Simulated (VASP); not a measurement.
# Si16N (a cell with a defect) in VASP: notebook, part 2 of 2

VASP 6.6.1.

### 3 Single point, PBE, collinear spin, zero start

File INCAR:

```
ALGO = Normal
EDIFF = 1E-7
ENCUT = 520
GGA = PE
ISIF = 2
ISMEAR = -1
ISPIN = 2
LASPH = T
LCHARG = F
LORBIT = 11
LREAL = Auto
LWAVE = F
MAGMOM = 0 0 0 0 0 0 0 0 0 0 0 0 0 0 0 0 0
NBANDS = 52
NELM = 150
PREC = Accurate
SIGMA = 0.05
```

File KPOINTS:

```
k-points
0
Gamma
  2 2 2
```

File POSCAR:

```
Si16N
1.0
    0.0000000000      5.4300000000      5.4300000000
    5.4300000000      0.0000000000      5.4300000000
    5.4300000000      5.4300000000      0.0000000000
Si N
16 1
Direct
   -0.0375414365      0.0425322284     -0.0144659300
    0.1033977901      0.1456261510      0.0988305709
    0.0234622468     -0.0139226519      0.4615285451
    0.1415930018      0.1564732965      0.5917955801
   -0.0123020258      0.5080662983      0.0088581952
    0.0966022099      0.6627900552      0.1201012891
    0.0039502762      0.5185727440      0.5029926335
    0.1557550645      0.6189779006      0.6067495396
    0.5031583794     -0.0604880295      0.0218508287
    0.6075138122      0.0882688766      0.1371086556
    0.5567587477     -0.0336279926      0.4802025783
    0.6703775322      0.1133609576      0.6860313076
    0.4940331492      0.4631860037      0.0213812155
    0.6339134438      0.5700276243      0.1425322284
    0.5154696133      0.4572375691      0.5066666667
    0.6201933702      0.6083885820      0.6263996317
    0.7582688766      0.9704051565      0.5392265193
```

Potentials or basis: VASP PAW PBE potentials, release 64 (Si, N).

On the command line:

```
cat potpaw_PBE.64/Si/POTCAR potpaw_PBE.64/N/POTCAR > POTCAR
mpirun -np 1 vasp_std > vasp.out
```

Run time: 10 min. Hardware: 1 thread of Intel Xeon Platinum 8259CL at 2.50GHz (Skylake/Cascade Lake), shared host; peak memory 0.72 GiB.

Results (log left out):

- Free energy: -90.3384 eV
- Pressure: 4.9 GPa
- Largest force: 3.272 eV/Å
- Net moment: 0.00 μB per cell
- Valence electrons inside the program's atomic spheres: Si 1.70, 1.71, 1.64, 1.60, 1.65, 1.75, 1.66, 1.76, 1.74, 1.67 (each value once); N 3.86

Forces on the atoms (eV/Å):
```
Si  -2.084 -0.283  0.278
Si  -0.584  1.834  0.995
Si   0.233  0.189  0.185
Si  -0.658  0.976 -1.151
Si  -0.887 -0.093  1.702
Si  -0.437  1.118  0.172
Si  -0.526 -1.755 -0.629
Si   1.396  0.782 -0.697
Si   1.606 -0.932 -0.727
Si   0.026 -1.133  0.655
Si   1.374  0.944 -0.337
Si   2.527  0.569  0.308
Si   0.025 -1.790 -0.044
Si  -0.037 -0.653 -0.123
Si   0.986  0.539  0.576
Si  -0.095  1.112 -0.475
N   -2.865 -1.422 -0.689
```

Stress tensor (GPa, compression positive):
```
 8.29  1.00  1.29
 1.00  3.48 -1.62
 1.29 -1.62  3.01
```

Levels at points of the mesh, in eV from the Fermi level:
Spin up:
| k point | band 31 | band 32 | band 33 | band 34 | band 35 | band 36 | band 37 | band 38 | band 39 | band 40 |
| --- | --- | --- | --- | --- | --- | --- | --- | --- | --- | --- |
| (0.00, 0.00, 0.00) | -1.07 | -0.82 | -0.44 | -0.30 | -0.01 | 0.14 | 0.28 | 0.61 | 0.69 | 1.01 |
| (0.50, 0.00, 0.00) | -1.43 | -1.34 | -1.08 | -0.42 | 0.31 | 0.79 | 0.92 | 1.21 | 1.38 | 1.57 |
| (0.00, 0.50, 0.00) | -1.20 | -1.02 | -0.94 | -0.55 | -0.12 | 0.94 | 1.02 | 1.24 | 1.37 | 1.66 |
| (0.00, 0.00, 0.50) | -1.36 | -1.19 | -1.08 | -0.59 | -0.01 | 0.64 | 1.08 | 1.13 | 1.36 | 1.54 |
| (0.50, 0.50, 0.50) | -1.50 | -1.11 | -0.72 | -0.49 | -0.13 | 0.78 | 1.12 | 1.21 | 1.41 | 1.49 |
| (0.50, 0.50, 0.00) | -1.61 | -1.30 | -1.25 | -0.99 | 0.23 | 1.04 | 1.27 | 1.87 | 2.15 | 2.29 |
| (0.00, 0.50, 0.50) | -1.53 | -1.45 | -1.23 | -0.47 | -0.24 | 0.89 | 1.17 | 1.68 | 1.85 | 2.06 |
| (0.50, 0.00, 0.50) | -1.62 | -1.56 | -1.15 | -1.07 | 0.26 | 1.01 | 1.35 | 1.93 | 1.93 | 2.32 |
Spin down:
| k point | band 33 | band 34 | band 35 | band 36 | band 37 | band 38 |
| --- | --- | --- | --- | --- | --- | --- |
| (0.00, 0.00, 0.00) | -0.44 | -0.30 | -0.01 | 0.14 | 0.28 | 0.61 |
| (0.50, 0.00, 0.00) | -1.08 | -0.42 | 0.31 | 0.79 | 0.92 | 1.21 |
| (0.00, 0.50, 0.00) | -0.94 | -0.55 | -0.12 | 0.94 | 1.02 | 1.24 |
| (0.00, 0.00, 0.50) | -1.08 | -0.59 | -0.01 | 0.64 | 1.08 | 1.13 |
| (0.50, 0.50, 0.50) | -0.72 | -0.49 | -0.13 | 0.78 | 1.12 | 1.21 |
| (0.50, 0.50, 0.00) | -1.25 | -0.99 | 0.23 | 1.04 | 1.27 | 1.87 |
| (0.00, 0.50, 0.50) | -1.23 | -0.47 | -0.24 | 0.89 | 1.17 | 1.68 |
| (0.50, 0.00, 0.50) | -1.15 | -1.07 | 0.26 | 1.01 | 1.35 | 1.93 |

Caveat: the k points lie up to 0.50 Å⁻¹ apart; no moment was typed at the start, so none could form.

### 4 Single point, PBE, collinear spin, zero start

File INCAR:

```
PREC = Accurate
ENCUT = 520
EDIFF = 1E-7
ISMEAR = -1
SIGMA = 0.05
LREAL = Auto
LASPH = True
NELM = 150
ALGO = Normal
ISIF = 2
LWAVE = False
LCHARG = False
ISPIN = 2
MAGMOM = 0 0 0 0 0 0 0 0 0 0 0 0 0 0 0 0 0
LORBIT = 11
GGA = PE
NBANDS = 52
```

File KPOINTS:

```
regular mesh
0
Gamma
  2 2 2
```

File POSCAR:

```
Si16N
1.0
    0.0000000000      5.4300000000      5.4300000000
    5.4300000000      0.0000000000      5.4300000000
    5.4300000000      5.4300000000      0.0000000000
Si N
16 1
Direct
    0.0040699816      0.0039594843     -0.0278637201
    0.1318324125      0.1550000000      0.0642265193
   -0.0010681400     -0.0005524862      0.4753222836
    0.1740239411      0.1025506446      0.5809852670
    0.0155985267      0.5096500921     -0.0046040516
    0.1078453039      0.6469244936      0.1221546961
    0.0049815838      0.4737292818      0.5136924494
    0.1327624309      0.6375690608      0.6049907919
    0.4900552486     -0.0837753223      0.0574033149
    0.6041068140      0.1320073665      0.0971270718
    0.5518600368     -0.0253775322      0.4926335175
    0.6631123389      0.0872007366      0.7148802947
    0.4609944751      0.4953406998      0.0025230203
    0.6274677716      0.5623848987      0.1493093923
    0.4999079190      0.4810865562      0.5370349908
    0.6207366483      0.6217863720      0.6492817680
    0.7342449355      1.0625506446      0.4780202578
```

On the command line:

```
cat potpaw_PBE.64/Si/POTCAR potpaw_PBE.64/N/POTCAR > POTCAR
mpirun -np 1 vasp_std > vasp.out
```

It took 7.8 min on 1 thread of Intel Xeon Platinum 8259CL at 2.50GHz (Skylake/Cascade Lake), shared host; peak memory 0.71 GiB.

The run converged. Its results:

| Property | Result |
| --- | --- |
| Free energy | -90.1893 eV |
| Pressure | 3.1 GPa |
| Largest force | 2.889 eV/Å |
| Net moment | 0.00 μB per cell |
| Valence electrons inside the program's atomic spheres | Si 1.67, 1.66, 1.64, 1.69, 1.75, 1.65, 1.71, 1.74 (each value once); N 3.85 |

Forces in eV/Å, atoms in the order of the input:
```
Si   0.738 -1.820  0.592
Si  -0.537  2.117 -1.105
Si  -1.345 -0.632  1.151
Si   1.204  0.320 -0.336
Si  -0.451 -2.231 -0.647
Si   1.184  1.027 -1.231
Si   0.312 -0.305  0.709
Si  -0.204  0.714 -1.165
Si   1.452 -1.530  1.166
Si  -1.041  1.811 -0.735
Si  -0.489 -1.388  1.517
Si   2.823 -0.549  0.272
Si   0.276  1.703  0.728
Si  -0.396  1.494 -0.536
Si  -0.537  0.299 -0.046
Si  -1.765  0.001  0.354
N   -1.224 -1.030 -0.688
```

Stress tensor (GPa, compression positive):
```
 5.54 -1.60  2.44
-1.60  1.20 -0.80
 2.44 -0.80  2.42
```

Levels at points of the mesh, in eV from the Fermi level:
Spin up:
```tsv
k point	band 30	band 31	band 32	band 33	band 34	band 35	band 36	band 37	band 38	band 39
(0.00, 0.00, 0.00)	-0.97	-0.79	-0.65	-0.53	-0.35	-0.01	0.44	0.47	0.65	0.67
(0.50, 0.00, 0.00)	-1.47	-1.20	-1.11	-0.87	-0.44	0.35	0.98	1.05	1.25	1.42
(0.00, 0.50, 0.00)	-1.39	-0.90	-0.82	-0.75	-0.37	-0.18	0.77	0.98	1.46	1.56
(0.00, 0.00, 0.50)	-1.49	-1.18	-1.11	-0.84	-0.66	-0.15	0.71	1.04	1.12	1.29
(0.50, 0.50, 0.50)	-1.46	-1.17	-0.77	-0.65	-0.52	0.14	0.91	1.14	1.17	1.43
(0.50, 0.50, 0.00)	-1.85	-1.47	-1.26	-1.20	-0.85	0.65	0.90	1.23	1.92	1.97
(0.00, 0.50, 0.50)	-1.51	-1.48	-1.20	-1.00	-0.50	-0.27	1.09	1.28	1.84	1.89
(0.50, 0.00, 0.50)	-1.79	-1.54	-1.27	-1.03	-0.74	0.01	1.05	1.13	1.92	2.12
```
Spin down:
```csv
k point,band 31,band 32,band 33,band 34,band 35,band 36,band 37,band 38
"(0.00, 0.00, 0.00)",-0.79,-0.65,-0.53,-0.35,-0.01,0.44,0.47,0.65
"(0.50, 0.00, 0.00)",-1.20,-1.11,-0.87,-0.44,0.35,0.98,1.05,1.25
"(0.00, 0.50, 0.00)",-0.90,-0.82,-0.75,-0.37,-0.18,0.77,0.98,1.46
"(0.00, 0.00, 0.50)",-1.18,-1.11,-0.84,-0.66,-0.15,0.71,1.04,1.12
"(0.50, 0.50, 0.50)",-1.17,-0.77,-0.65,-0.52,0.14,0.91,1.14,1.17
"(0.50, 0.50, 0.00)",-1.47,-1.26,-1.20,-0.85,0.65,0.90,1.23,1.92
"(0.00, 0.50, 0.50)",-1.48,-1.20,-1.00,-0.50,-0.27,1.09,1.28,1.84
"(0.50, 0.00, 0.50)",-1.54,-1.27,-1.03,-0.74,0.01,1.05,1.13,1.92
```

Caveat: the k points lie up to 0.50 Å⁻¹ apart; no moment was typed at the start, so none could form.

### 5 Single point, PBE, collinear spin, ferromagnetic start

File INCAR:

```
PREC = Accurate
ENCUT = 520
EDIFF = 1E-7
ISMEAR = -1
SIGMA = 0.05
LREAL = Auto
LASPH = True
NELM = 150
ALGO = Normal
ISIF = 2
LWAVE = False
LCHARG = True
ISPIN = 2
MAGMOM = 0 0 0 0 0 0 0 0 0 0 0 0 0 0 0 0 1
LORBIT = 11
GGA = PE
LELF = True
LVHAR = True
NBANDS = 52
```

File KPOINTS:

```
Automatic mesh
0
Gamma
  2 2 2
```

File POSCAR:

```
Si16N
1.0
    0.0000000000      5.4300000000      5.4300000000
    5.4300000000      0.0000000000      5.4300000000
    5.4300000000      5.4300000000      0.0000000000
Si N
16 1
Direct
    0.0105582637     -0.0133560003     -0.0106781410
    0.1118037642      0.1215987158      0.1271683784
   -0.0130481262     -0.0342310488      0.4975242831
    0.1497418762      0.0845624650      0.6158829856
    0.0025574952      0.4952411276     -0.0067353879
    0.1321700143      0.6111312727      0.1219288366
    0.0149064601      0.4601425177      0.4959958921
    0.1301654898      0.5954927556      0.6207826639
    0.4807034240      0.0124447784      0.0346400050
    0.6377786674      0.1225489540      0.1342581407
    0.5447260947     -0.0392009369      0.4989914212
    0.6256147932      0.1783078282      0.6747835946
    0.5061655827      0.4963971645     -0.0095867496
    0.6294707125      0.6415413427      0.0959584447
    0.4946719919      0.5185834303      0.4690934790
    0.6404916727      0.5929873115      0.6162304129
    0.7137711236      0.9730074220      0.5839973409
```

On the command line:

```
cat potpaw_PBE.64/Si/POTCAR potpaw_PBE.64/N/POTCAR > POTCAR
mpirun -np 1 vasp_std > vasp.out
```

Run time: 9.3 min. Hardware: 1 thread of Intel Xeon Platinum 8259CL at 2.50GHz (Skylake/Cascade Lake), shared host; peak memory 0.71 GiB.

Results (log left out):

* Free energy: -92.3558 eV
* Pressure: 3.6 GPa
* Largest force: 0.045 eV/Å
* Net moment: 0.00 μB per cell
* Valence electrons inside the program's atomic spheres: Si 1.70, 1.63, 1.64, 1.69, 1.71, 1.72, 1.66, 1.74 (each value once); N 3.84

Forces on the atoms (eV/Å):
```
Si  -0.001  0.002 -0.002
Si  -0.011  0.009  0.002
Si   0.006  0.000 -0.002
Si   0.010  0.006  0.005
Si   0.003  0.001  0.004
Si   0.005  0.010  0.003
Si   0.006 -0.010 -0.002
Si  -0.013 -0.002  0.005
Si   0.005 -0.006  0.004
Si  -0.005 -0.001 -0.014
Si   0.011  0.021  0.026
Si   0.013 -0.004  0.009
Si   0.007 -0.008  0.003
Si  -0.001 -0.006 -0.005
Si   0.001  0.005 -0.014
Si  -0.012  0.015 -0.001
N   -0.023 -0.032 -0.022
```

Stress tensor (GPa, compression positive):
```
 5.70  0.53  0.02
 0.53  3.07 -1.17
 0.02 -1.17  2.04
```

Levels at points of the mesh, in eV from the Fermi level:
Spin up:
| k point | band 30 | band 31 | band 32 | band 33 | band 34 | band 35 | band 36 | band 37 | band 38 | band 39 |
| --- | --- | --- | --- | --- | --- | --- | --- | --- | --- | --- |
| (0.00, 0.00, 0.00) | -1.32 | -1.25 | -0.77 | -0.44 | -0.35 | -0.29 | 0.13 | 0.55 | 0.66 | 0.73 |
| (0.50, 0.00, 0.00) | -1.62 | -1.45 | -1.14 | -1.02 | -0.68 | 0.36 | 0.99 | 1.22 | 1.29 | 1.30 |
| (0.00, 0.50, 0.00) | -1.54 | -1.25 | -1.13 | -1.04 | -0.82 | -0.01 | 0.92 | 1.23 | 1.29 | 1.41 |
| (0.00, 0.00, 0.50) | -1.64 | -1.20 | -1.05 | -0.99 | -0.74 | -0.21 | 1.02 | 1.08 | 1.27 | 1.37 |
| (0.50, 0.50, 0.50) | -1.62 | -1.38 | -1.12 | -0.83 | -0.54 | 0.02 | 0.90 | 1.18 | 1.36 | 1.40 |
| (0.50, 0.50, 0.00) | -1.81 | -1.70 | -1.52 | -1.34 | -1.07 | 0.21 | 1.10 | 1.43 | 2.06 | 2.16 |
| (0.00, 0.50, 0.50) | -1.71 | -1.65 | -1.58 | -1.57 | -0.35 | -0.23 | 0.94 | 1.25 | 1.79 | 2.07 |
| (0.50, 0.00, 0.50) | -1.84 | -1.67 | -1.55 | -1.51 | -0.95 | 0.51 | 1.08 | 1.42 | 2.05 | 2.17 |
Spin down:
```csv
k point,band 31,band 32,band 33,band 34,band 35,band 36,band 37,band 38
"(0.00, 0.00, 0.00)",-1.25,-0.77,-0.44,-0.35,-0.29,0.13,0.55,0.66
"(0.50, 0.00, 0.00)",-1.45,-1.14,-1.02,-0.68,0.36,0.99,1.22,1.29
"(0.00, 0.50, 0.00)",-1.25,-1.13,-1.04,-0.82,-0.01,0.92,1.23,1.29
"(0.00, 0.00, 0.50)",-1.20,-1.05,-0.99,-0.74,-0.21,1.02,1.08,1.27
"(0.50, 0.50, 0.50)",-1.38,-1.12,-0.83,-0.54,0.02,0.90,1.18,1.36
"(0.50, 0.50, 0.00)",-1.70,-1.52,-1.34,-1.07,0.21,1.10,1.43,2.06
"(0.00, 0.50, 0.50)",-1.65,-1.58,-1.57,-0.35,-0.23,0.94,1.25,1.79
"(0.50, 0.00, 0.50)",-1.67,-1.55,-1.51,-0.95,0.51,1.08,1.42,2.05
```

Caveat: the k points lie up to 0.50 Å⁻¹ apart.

### 6 Summary

```tsv
spin	cell	gap on the mesh (eV)	pressure (GPa)	moment (μB)	largest force (eV/Å)
collinear, zero start	as given, atomic positions A	none	4.1	0.00	2.76
collinear, zero start	as given, atomic positions B	none	4.9	0.00	3.27
collinear, zero start	as given, atomic positions C	none	3.1	0.00	2.89
collinear, ferromagnetic start	as given, atomic positions D	none	3.6	0.00	0.04
```

Alike in all rows: task single point; level PBE; potentials or basis VASP PAW PBE potentials, release 64 (Si, N); k mesh 2 × 2 × 2; cutoff (eV) 520; smearing fermi-dirac 0.05 eV.

Caveats: all runs use coarse meshes; no moment was typed at the start, so none could form (at least some runs).

Absolute energies hang on the potentials; compare differences alone.
